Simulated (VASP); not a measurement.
Li2O: single point with PBE

The system is Li2O.

```
Li O
1.0
    -1.81360    1.81360    2.51466
     1.81360   -1.81360    2.51466
     1.81360    1.81360   -2.51466
Li O
2 1
Direct
  0.99992 0.49992 0.50000
  0.50008 0.00008 0.50000
  0.50000 0.50000 0.00000
```

The cell was built from a structure type or drawn by symmetry, and may not be a known phase.

* Program: VASP 6.6.1
* Task: single point
* Functional: PBE
* Potentials or basis: VASP PAW PBE potentials, release 64 (Li_sv, O)
* Cutoff: 750 eV
* k mesh: 6 × 6 × 6
* Occupations: gaussian, width 0.15 eV
* Spin: no spin polarisation

```
Pressure               : 0.7 GPa
Band gap on the k mesh : 2.62 eV
```

Stress tensor (GPa, compression positive):
```
0.99 0.00 0.00
0.00 0.99 0.00
0.00 0.00 0.05
```

Levels at points of the mesh, in eV from the valence-band top:
```
           k point  band 2  band 3  band 4  band 5  band 6  band 7  band 8  band 9  band 10  band 11
(0.00, 0.00, 0.00)  -43.56  -15.39   -1.32   -1.32    0.00    2.62   10.47   13.38    13.38    13.57
(0.50, 0.00, 0.00)  -43.62  -15.36   -2.28   -1.49   -0.22    5.85    6.57   10.01    11.29    15.02
(0.50, 0.50, 0.00)  -43.60  -15.50   -1.58   -0.63   -0.53    3.57    6.18    9.76    13.38    14.42
(0.50, 0.50, 0.50)  -43.60  -15.07   -2.45   -2.05   -2.05    7.05    7.35   11.08    11.08    12.76
```

It took 23 s on 1 thread of Intel Xeon 8259CL, on a shared host, peak memory 0.17 GiB.
